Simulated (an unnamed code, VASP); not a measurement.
WSe2 in VASP and in the unnamed code

```xyz
3
Lattice="3.3144 0.0000 0.0000 -1.6572 2.8704 0.0000 0.0000 0.0000 31.2378" Properties=species:S:1:pos:R:3 pbc="T T T"
W     0.0000    1.9136    9.0000
Se    1.6572    0.9568   10.6609
Se    1.6572    0.9568    7.3391
```

Alike in both runs: task single point; functional r2SCAN; k mesh 12 × 12 × 1; no spin polarisation.

|  | VASP | unnamed code |
| --- | --- | --- |
| version | VASP 6.6.1 | unnamed code |
| potentials or method | VASP PAW PBE potentials, release 64 (W_sv, Se) | plane waves, PAW |
| plane-wave cutoff (eV) | 520 | 500 |
| occupations | gaussian, width 0.01 eV | fixed |
| valence electrons in the cell | 26 | 46 |

|  | VASP | unnamed code | unnamed code less VASP |
| --- | --- | --- | --- |
| gap on the k mesh at the Fermi level (eV) | 1.64 | 1.64 | +0.002 |
| rms of the force components (eV/Å) | 0.021 | 0.000 | -0.0210 |

VASP's potentials were made for PBE, not for r2SCAN. Atom by atom the forces differ by 0.021 eV/Å (rms over components). VASP's potentials hold 26 valence electrons a cell and the unnamed code's 46, so a difference there can come from the potentials and not from the codes.

Neither program's run includes spin-orbit coupling.

Run times:

|  | VASP | unnamed code |
| --- | --- | --- |
| wall time | not given | 21 s |
| run on | 1 core | 2 threads |
| processor | Intel Xeon 6975P-C | Intel Xeon Platinum 8175M (Skylake/Cascade Lake) |
| launch command | `mpirun -np 1 vasp_std > vasp.out` | `dft run input.yaml --threads 2 --pin off --max-ram 3686MiB --backend cpu --events-out ev --progress --plain --runs-dir out` |

Each time is that of a single run on a shared host, so it is rough. A run may also have computed things that aren't shown. The unnamed code was a development build.
